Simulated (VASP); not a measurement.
The system is Rb.

```
Rb
1.0
     7.89569    0.00000    0.00000
    -3.94784    6.83787    0.00000
     0.00000    0.00000    4.84006
Rb
3
Direct
  0.00000 0.00000 0.00000
  0.33333 0.66667 0.50000
  0.66667 0.33333 0.50000
```

This isn't the form of Rb at room conditions, which is bcc.

* Program: VASP 6.6.1
* Task: relaxation of cell and atoms
* Functional: revPBE
* Potentials or basis: VASP PAW PBE potentials, release 64 (Rb_sv)
* Cutoff: 600 eV
* k mesh: 5 × 5 × 7
* Occupations: fermi-dirac, width 0.1 eV
* Spin: no spin polarisation

At the start: pressure 0.4 GPa; volume 87.10 Å³/atom.

Q: Where does the relaxation end?

A: Over 7 steps the energy falls by 16.1 meV/atom and the volume is 100.30 Å³/atom (+15.2 %); space group P6/mmm (No. 191, to 0.1 Å) before and after.

Step by step:
```tsv
step	energy change (eV)	largest force (eV/Å)	pressure (GPa)	volume (Å³)
1	0.0000	0.0000	0.42	261.31
2	-0.0203	0.0000	0.30	270.04
3	-0.0474	0.0000	0.04	296.08
4	-0.0480	0.0000	0.00	300.57
5	-0.0480	0.0000	-0.01	301.39
6	-0.0481	0.0000	-0.01	301.27
7	-0.0482	0.0000	0.00	300.91
```

Final structure:
```
CELL_PARAMETERS angstrom
8.35048 0.00000 0.00000
-4.17524 7.23173 0.00000
0.00000 0.00000 4.98298
ATOMIC_POSITIONS crystal
Rb 0.00000 0.00000 0.00000
Rb 0.33333 0.66667 0.50000
Rb 0.66667 0.33333 0.50000
```

Caveat: the volume moved by over 15 % at a fixed basis, so the end points are rough; the PAW data sets were made with another functional, which shifts forces and pressure a little.

The revPBE cell relaxation behind this (3 atoms in its input) needed 8.4 min of wall time on one MPI rank of Intel Xeon Platinum 8488C (Sapphire Rapids). Launch command: `mpirun -np 1 vasp_std > vasp.out`. The host was shared with other jobs.
